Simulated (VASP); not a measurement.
# PdSeO in VASP: settings compared

The runs below take PdSeO through single point, with r2SCAN, PBE.

Everything below comes from runs of VASP 6.6.1. Logs are shortened: lines on timing, memory, paths and dates and some standing lists are left out, and cuts for length are marked.

**1. The cell of the first run**

The cell holds a slab with vacuum, 3 atoms: a = 3.379 Å, b = 3.278 Å, c = 29.353 Å, α = 90.00°, β = 90.00°, γ = 121.02°.

**2. Single point, r2SCAN (uniaxial y strain -4.0%)**

Input file POSCAR:

```
PdSeO
1.0
    3.3791011233      0.0000000000      0.0000000000
   -1.6895505616      2.8093319182      0.0000000000
    0.0000000000      0.0000000000     29.3526821848
Pd O Se
1 1 1
Direct
    0.0012990377      0.0025980755      0.3118549183
    0.3374041807      0.6748083614      0.3449016665
    0.6612967815      0.3225935631      0.2630912108
```

Input file INCAR.step1:

```
SYSTEM = PdSeO
ALGO = Normal
DIPOL = 0.5 0.5 0.307
EDIFF = 1E-4
ENCUT = 520
GGA = PE
IDIPOL = 3
ISMEAR = 0
LASPH = .True.
LCHARG = .False.
LDIPOL = .True.
LREAL = .False.
LWAVE = .True.
NBANDS = 18
NELM = 80
PREC = Accurate
SIGMA = 0.01
```

Input file INCAR.step2:

```
SYSTEM = PdSeO
ALGO = Normal
DIPOL = 0.5 0.5 0.307
EDIFF = 1E-6
ENCUT = 520
IDIPOL = 3
ISIF = 2
ISMEAR = 0
ISTART = 1
LASPH = .True.
LCHARG = .False.
LDIPOL = .True.
LMIXTAU = .True.
LREAL = .False.
LWAVE = .False.
METAGGA = R2SCAN
NBANDS = 18
NELM = 80
PREC = Accurate
SIGMA = 0.01
```

Input file KPOINTS:

```
k-points
0
Gamma
  12 12 1
  0 0 0
```

Potentials or basis: VASP PAW PBE potentials, release 64 (Pd, O, Se).

On the command line:

```console
> cat potpaw_PBE.64/Pd/POTCAR potpaw_PBE.64/O/POTCAR potpaw_PBE.64/Se/POTCAR > POTCAR
> cp INCAR.step1 INCAR
> mpirun -np 1 vasp_std > vasp.out
> cp INCAR.step2 INCAR
> mpirun -np 1 vasp_std > vasp.out
```

OUTCAR:

```text
SYSTEM = PdSeO
   EDIFF = 1E-6
   ENCUT = 520
   ISIF = 2
   ISMEAR = 0
   ISTART = 1
   LASPH = .True.
   LREAL = .False.
   METAGGA = R2SCAN
   NELM = 80
   PREC = Accurate

 ion  position               nearest neighbor table
   1  0.001  0.003  0.312-   2 2.12   2 2.15   2 2.15   3 2.39   3 2.39   3 2.39
   2  0.337  0.675  0.345-   1 2.12   1 2.15   1 2.15
   3  0.661  0.323  0.263-   1 2.39   1 2.39   1 2.39

  Warning from LATTYP: Monoclinic adjustment (A1->A3, A2->A1, A3->A2)!
  LATTYP: Found a base centered orthorhombic cell.
 ALAT       =     3.3791011233
 B/A-ratio  =     1.6627687753
 C/A-ratio  =     8.6865355945

  Lattice vectors:

 A1 = (   1.6895505616,  -2.8093319182,   0.0000000000)
 A2 = (   1.6895505617,   2.8093319182,   0.0000000000)
 A3 = (   0.0000000000,   0.0000000000,  29.3526821848)

Analysis of symmetry for initial positions (statically):
=====================================================================
 Subroutine PRICEL returns:
 Original cell was already a primitive cell.

 Routine SETGRP: Setting up the symmetry group for a
 base centered orthorhombic supercell.

 Subroutine GETGRP returns: Found  2 space group operations
 (whereof  2 operations were pure point group operations)
 out of a pool of  8 trial point group operations.

The static configuration has the point symmetry C_1h.

Analysis of symmetry for dynamics (positions and initial velocities):
=====================================================================
 Subroutine PRICEL returns:
 Original cell was already a primitive cell.

 Routine SETGRP: Setting up the symmetry group for a
 base centered orthorhombic supercell.

 Subroutine GETGRP returns: Found  2 space group operations
 (whereof  2 operations were pure point group operations)
 out of a pool of  8 trial point group operations.

The dynamic configuration has the point symmetry C_1h.

 Subroutine INISYM returns: Found  2 space group operations
 (whereof  2 operations are pure point group operations),
 and found     1 'primitive' translations

----------------------------------------------------------------------------------------

                                     Primitive cell

  volume of cell :     278.6455

  direct lattice vectors                    reciprocal lattice vectors
     3.379101123  0.000000000  0.000000000     0.295936690  0.177978258  0.000000000
    -1.689550562  2.809331918  0.000000000     0.000000000  0.355956515  0.000000000
     0.000000000  0.000000000 29.352682185     0.000000000  0.000000000  0.034068437

[... 92 lines left out ...]
   ISYM   =      2    0-nonsym 1-usesym 2-fastsym
   POTIM  = 0.5000    time-step for ionic-motion
   TEBEG  =    0.0;   TEEND  =   0.0 temperature during run
   PSTRESS=    0.0 pullay stress
   NELECT =      22.0000    total number of electrons
   NUPDOWN=      -1.0000    fix difference up-down
   EMIN   =  10.00;   EMAX   =-10.00  energy-range for DOS
   EFERMI =   0.00;   METHOD = LEGACY
   ISMEAR =     0;   SIGMA  =   0.01  broadening in eV -4-tet -1-fermi 0-gaus
   EFERMI_NEDOS =   21; number of points for ismear=-14 and -15
   IALGO  =     38    algorithm
   IMIX   =      4    mixing-type and parameters
     AMIX     =   0.40;   BMIX     =  1.00
     AMIX_MAG =   1.60;   BMIX_MAG =  1.00
  volume/ion in A,a.u.               =      92.88       626.80
  Fermi-wavevector in a.u.,A,eV,Ry     =   0.702315  1.327182  6.711017  0.493246
  Thomas-Fermi vector in A             =   1.786980
   LORBIT       =      0    0 simple, 1 ext, 2 COOP (PROOUT), +10 PAW based schemes
   METAGGA = R2SCAN    functional components
   LHFCALC =     F    Hartree Fock is set to
   AEXX    =    0.0000 exact exchange contribution
   IVDW    =     0    specifies the selected vdW correction
   LEPSILON=     F    determine dielectric tensor
   LRPA    =     F    only Hartree local field effects (RPA)
 non-spin polarized calculation
 Gauss-broadening in eV      SIGMA  =   0.01
  energy-cutoff  :      520.00
  volume of cell :      278.65
 maximum number of plane-waves:      7584
 NGX is ok and might be reduce to    28
   NGX = 13   NGY = 13   NGZ =109

 number of electron      22.0000000 magnetization

 dipolmoment           0.000000      0.000000      0.156549 electrons x Angstroem

 Free energy of the ion-electron system (eV)
  ---------------------------------------------------
  ext. energy  EPLUGINS =         0.00000000
  ---------------------------------------------------
  free energy    TOTEN  =       -43.60623870 eV

  energy without entropy =      -43.60623870  energy(sigma->0) =      -43.60623870

 E-fermi :  -4.6299     XC(G=0):  -2.1952

 val. band max:       -4.7630627947   @ k =   0.0000   0.1667   0.0000
 cond. band min:      -4.3339023013   @ k =   0.3333   0.3333   0.0000
 fundamental gap:      0.4291604934
 Fermi energy:        -4.6299193817

 k-point     1 :       0.0000    0.0000    0.0000
  band No.  band energies     occupation
      1     -22.8272      2.00000
      2     -19.4716      2.00000
      3     -10.3551      2.00000
      4     -10.3252      2.00000
      5     -10.1711      2.00000
      6      -7.9956      2.00000
[... 481 lines left out ...]
      5      -9.4426      2.00000
      6      -8.5659      2.00000
[... 10 lines left out ...]
     17       5.4096      0.00000
     18       5.6364      0.00000

 [... further k-points ...]

------------------------ aborting loop because EDIFF is reached ----------------------------------------

 vacuum level on the upper side and lower side of the slab       (xc-potential included)         1.471        -1.459

  FORCE on cell =-STRESS in cart. coord.  units (eV):
  Direction    XX          YY          ZZ          XY          YZ          ZX
  --------------------------------------------------------------------------------------
  -------------------------------------------------------------------------------------
  Total        0.5299299      1.6687656      0.0485693      0.0000000      0.0036137      0.0000000
  in kB        3.0470319      9.5951970      0.2792676      0.0000000      0.0207783      0.0000000
  external PRESSURE =       4.3071655 kB  Pullay stress =       0.0000000 kB

 VOLUME and BASIS-vectors are now :
 -----------------------------------------------------------------------------
  energy-cutoff  :      520.00
  volume of cell :      278.65
      direct lattice vectors                 reciprocal lattice vectors
     3.379101123  0.000000000  0.000000000     0.295936690  0.177978258  0.000000000
    -1.689550562  2.809331918  0.000000000     0.000000000  0.355956515  0.000000000
     0.000000000  0.000000000 29.352682185     0.000000000  0.000000000  0.034068437

 POSITION                                       TOTAL-FORCE (eV/Angst)
 -----------------------------------------------------------------------------------
     -0.00000      0.00730      9.15378        -0.000000     -0.003116      0.014278
      0.00000      1.89576     10.12379         0.000000      0.003284      0.021342
      1.68955      0.90627      7.72243        -0.000000     -0.000168     -0.035619
 -----------------------------------------------------------------------------------
    total drift:                               -0.000014     -0.000357      0.001585

  FREE ENERGIE OF THE ION-ELECTRON SYSTEM (eV)
  ---------------------------------------------------
  free  energy   TOTEN  =       -43.6062386987 eV

  energy  without entropy=      -43.6062386987  energy(sigma->0) =      -43.60623870

 vacuum level on the upper side and lower side of the slab         3.408         0.425
```

OUTCAR.step1:

```text
SYSTEM = PdSeO
   EDIFF = 1E-4
   ENCUT = 520
   GGA = PE
   ISMEAR = 0
   LASPH = .True.
   LREAL = .False.
   NELM = 80
   PREC = Accurate

[... 733 lines left out ...]
      0.00000      1.89576     10.12379         0.000000      0.016916      0.269606
      1.68955      0.90627      7.72243        -0.000000     -0.015207     -0.354131
 -----------------------------------------------------------------------------------
    total drift:                               -0.000010     -0.000320      0.002182

  FREE ENERGIE OF THE ION-ELECTRON SYSTEM (eV)
  ---------------------------------------------------
  free  energy   TOTEN  =       -13.9803252832 eV

  energy  without entropy=      -13.9803252832  energy(sigma->0) =      -13.98032528

 vacuum level on the upper side and lower side of the slab         3.340         0.472
```

OSZICAR.step1:

```text
N       E                     dE             d eps       ncg     rms          rms(c)
DAV:   1     0.186129849654E+03    0.18613E+03   -0.75089E+03  1548   0.882E+02
DAV:   2     0.694894636405E+01   -0.17918E+03   -0.16701E+03  2268   0.185E+02
DAV:   3    -0.168319586461E+02   -0.23781E+02   -0.23477E+02  1834   0.834E+01
DAV:   4    -0.173337765146E+02   -0.50182E+00   -0.50113E+00  2048   0.142E+01
DAV:   5    -0.173398390493E+02   -0.60625E-02   -0.60601E-02  1978   0.144E+00    0.168E+01
DAV:   6    -0.165038721706E+02    0.83597E+00   -0.19566E+01  2374   0.517E+01    0.193E+01
DAV:   7    -0.145091634446E+02    0.19947E+01   -0.48087E+01  2198   0.247E+01    0.635E+00
DAV:   8    -0.148831966610E+02   -0.37403E+00   -0.17595E+01  2186   0.174E+01    0.659E+00
DAV:   9    -0.140105620407E+02    0.87263E+00   -0.32368E+00  1802   0.930E+00    0.210E+00
DAV:  10    -0.139810033847E+02    0.29559E-01   -0.54849E-01  1868   0.450E+00    0.754E-01
DAV:  11    -0.139791885522E+02    0.18148E-02   -0.39741E-02  1812   0.196E+00    0.319E-01
DAV:  12    -0.139789883921E+02    0.20016E-03   -0.30706E-03  1922   0.372E-01    0.176E-01
DAV:  13    -0.139796584793E+02   -0.67009E-03   -0.19597E-03  1872   0.279E-01    0.415E-02
DAV:  14    -0.139798349583E+02   -0.17648E-03   -0.23094E-04  1582   0.894E-02    0.170E-02
DAV:  15    -0.139799893151E+02   -0.15436E-03   -0.75923E-05  1462   0.597E-02    0.148E-02
DAV:  16    -0.139801400044E+02   -0.15069E-03   -0.26992E-05  1416   0.422E-02    0.501E-03
DAV:  17    -0.139802746330E+02   -0.13463E-03   -0.33276E-05  1456   0.224E-02    0.498E-03
DAV:  18    -0.139803252832E+02   -0.50650E-04   -0.13316E-05  1352   0.148E-02
   1 F= -.13980325E+02 E0= -.13980325E+02  d E =-.554734E-75
```

Run time: 11 min. Hardware: 1 thread of Intel Xeon 6975P-C (Granite Rapids), shared host; peak memory 0.58 GiB.

What came out:

| Property | Result |
| --- | --- |
| Free energy | -43.6062 eV |
| Largest force | 0.036 eV/Å |
| Band gap on the k mesh | 0.43 eV (least direct gap 1.16 eV) |

Forces on the atoms (eV/Å):
```
Pd   0.000 -0.003  0.014
O    0.000  0.003  0.021
Se   0.000  0.000 -0.036
```

Caveat: the cell differs from its parent crystal (uniaxial y strain -4.0%); the PAW data sets were made with another functional, which shifts forces and pressure a little.

**3. Single point, r2SCAN (uniaxial x strain +2.0%)**

Input file POSCAR:

```
PdSeO
1.0
    3.4466831458      0.0000000000      0.0000000000
   -1.7233415729      2.9263874148      0.0000000000
    0.0000000000      0.0000000000     29.3526821848
Pd O Se
1 1 1
Direct
    0.0008387207      0.0016774414      0.3115561734
    0.3347625498      0.6695250997      0.3426986104
    0.6643987295      0.3287974590      0.2655930117
```

Input file INCAR.step1:

```
  PREC = Accurate
  ENCUT = 520
  ISMEAR = 0
  SIGMA = 0.01
  LREAL = False
  LASPH = True
  NELM = 80
  LDIPOL = True
  IDIPOL = 3
  DIPOL = 0.5 0.5 0.307
  NBANDS = 18
  GGA = PE
  ALGO = Normal
  EDIFF = 1E-4
  LWAVE = True
  LCHARG = False
```

Input file INCAR.step2:

```
  PREC = Accurate
  ENCUT = 520
  EDIFF = 1E-6
  ISMEAR = 0
  SIGMA = 0.01
  LREAL = False
  LASPH = True
  NELM = 80
  ALGO = Normal
  ISIF = 2
  LWAVE = False
  LCHARG = True
  LDIPOL = True
  IDIPOL = 3
  DIPOL = 0.5 0.5 0.307
  METAGGA = R2SCAN
  LMIXTAU = True
  LELF = True
  LVHAR = True
  LVACPOTAV = True
  NBANDS = 18
  ISTART = 1
```

Input file KPOINTS:

```
regular mesh
0
Gamma
  12 12 1
```

Potentials or basis: VASP PAW PBE potentials, release 64 (Pd, O, Se).

On the command line:

```console
> cat potpaw_PBE.64/Pd/POTCAR potpaw_PBE.64/O/POTCAR potpaw_PBE.64/Se/POTCAR > POTCAR
> cp INCAR.step1 INCAR
> mpirun -np 1 vasp_std > vasp.out
> cp INCAR.step2 INCAR
> mpirun -np 1 vasp_std > vasp.out
```

It took 14 min on 1 thread of Intel Xeon 6975P-C (Granite Rapids), shared host; peak memory 0.63 GiB.

The run converged. Its results:

- Free energy: -43.6359 eV
- Largest force: 0.032 eV/Å
- Band gap on the k mesh: 0.54 eV (least direct gap 1.16 eV)

Forces in eV/Å, atoms in the order of the input:
```
Pd   0.000  0.000  0.015
O    0.000  0.001  0.017
Se   0.000 -0.001 -0.032
```

Levels at points of the mesh, in eV from the valence-band top:
| k point | band 8 | band 9 | band 10 | band 11 | band 12 | band 13 | band 14 | band 15 |
| --- | --- | --- | --- | --- | --- | --- | --- | --- |
| (0.00, 0.00, 0.00) | -1.78 | -0.47 | -0.39 | -0.33 | 2.79 | 2.82 | 5.03 | 5.64 |
| (0.50, 0.00, 0.00) | -2.75 | -1.99 | -1.80 | -0.85 | 1.71 | 2.39 | 6.69 | 7.69 |
| (0.00, 0.50, 0.00) | -2.75 | -1.93 | -1.92 | -0.80 | 1.80 | 2.32 | 6.66 | 7.54 |

Caveat: the cell differs from its parent crystal (uniaxial x strain +2.0%); the PAW data sets were made with another functional, which shifts forces and pressure a little.

(Part 1 of 2 ends here.)
